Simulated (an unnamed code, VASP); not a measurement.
## One calculation of GePt, two programs

INCAR

```
ALGO     = Fast           # electronic algorithm
EDIFF    = 1E-7           # SCF threshold, eV
ENCUT    = 520            # plane-wave cutoff, eV
GGA      = PE             # functional
ISIF     = 2              # what is computed and relaxed
ISMEAR   = 0              # smearing method
LASPH    = T              # aspherical terms in the spheres
LCHARG   = F              # write CHGCAR
LREAL    = F              # projectors in reciprocal space
LWAVE    = F              # write WAVECAR
NBANDS   = 58             # bands
NELM     = 100            # most SCF steps
PREC     = Accurate       # precision mode
SIGMA    = 0.1            # smearing width, eV
```

KPOINTS

```
k-points
0
Gamma
  6 6 9
```

POSCAR

```
GePt
1.0
    5.8271351399      0.0000000000      0.0000000000
    0.0000000000      6.1905450806      0.0000000000
    0.0000000000      0.0000000000      3.7445187607
Ge Pt
4 4
Direct
    0.1867698380      0.5874912869      0.7500000000
    0.8132301620      0.4125087131      0.2500000000
    0.3132301620      0.0874912869      0.2500000000
    0.6867698380      0.9125087131      0.7500000000
   -0.0017840212      0.1930138335      0.7500000000
    1.0017840212      0.8069861665      0.2500000000
    0.5017840212      0.6930138335      0.2500000000
    0.4982159788      0.3069861665      0.7500000000
```

Input for the unnamed code:

```yaml
crystal:
  lattice:
    - [5.8271351399, 0.0, 0.0]
    - [0.0, 6.1905450806, 0.0]
    - [0.0, 0.0, 3.7445187607]
  atoms:
    - { symbol: Ge, position: [0.186769838, 0.5874912869, 0.75] }
    - { symbol: Ge, position: [0.813230162, 0.4125087131, 0.25] }
    - { symbol: Ge, position: [0.313230162, 0.0874912869, 0.25] }
    - { symbol: Ge, position: [0.686769838, 0.9125087131, 0.75] }
    - { symbol: Pt, position: [-0.0017840212, 0.1930138335, 0.75] }
    - { symbol: Pt, position: [1.0017840212, 0.8069861665, 0.25] }
    - { symbol: Pt, position: [0.5017840212, 0.6930138335, 0.25] }
    - { symbol: Pt, position: [0.4982159788, 0.3069861665, 0.75] }
basis:
  ecutwfc: 420
kpoints:
  mp_grid: { grid: [6, 6, 9] }
hamiltonian:
  xc: pbe
scf:
  occupations: { method: gaussian, width: 0.1 }
output:
  forces: true
  stress: true
  eigenvalues: true
  write_density: true
  write_potential: true
  elf: true
  volumetric_format: npy
```

Alike in both runs: task single point; functional PBE; k mesh 6 × 6 × 9; occupations gaussian, width 0.1 eV; no spin polarisation.

|  | VASP | unnamed code |
| --- | --- | --- |
| version | VASP 6.6.1 | unnamed code |
| potentials or method | VASP PAW PBE potentials, release 64 (Ge_d, Pt) | scalar-relativistic, plane waves, PAW |
| plane-wave cutoff (eV) | 520 | 420 |
| valence electrons in the cell | 96 | 128 |

|  | VASP | unnamed code | unnamed code less VASP |
| --- | --- | --- | --- |
| gap on the k mesh at the Fermi level (eV) | none | none | - |
| pressure (GPa) | -0.1 | -0.1 | +0.01 |
| traceless stress, the component that is largest in VASP (GPa) | 0.07 | 0.07 | +0.003 |
| rms of the force components (eV/Å) | 0.007 | 0.008 | +0.0004 |

Atom by atom the forces differ by 0.002 eV/Å (rms over components). A gap of «none» marks a metal or a gap that the smearing closes. VASP's potentials hold 96 valence electrons a cell and the unnamed code's 128, so a difference there can come from the potentials and not from the codes.

Neither program's run includes spin-orbit coupling.

Cost of the runs:

|  | unnamed code | VASP |
| --- | --- | --- |
| wall time | 6.8 s | not given |
| run on | 8 threads | 1 core |
| processor | Arm Neoverse V2 | virtual AMD Turin |
| launch command | `dft run input.yaml --threads 8 --pin off --max-ram 15360MiB --backend cpu --events-out ev --progress --plain --runs-dir out` | `mpirun -np 1 vasp_std > vasp.out` |

Each time is that of a single run on a host shared with other jobs, which can slow it. A time includes anything else that the run computed. The unnamed code was a development build. These times show the scale of the cost.
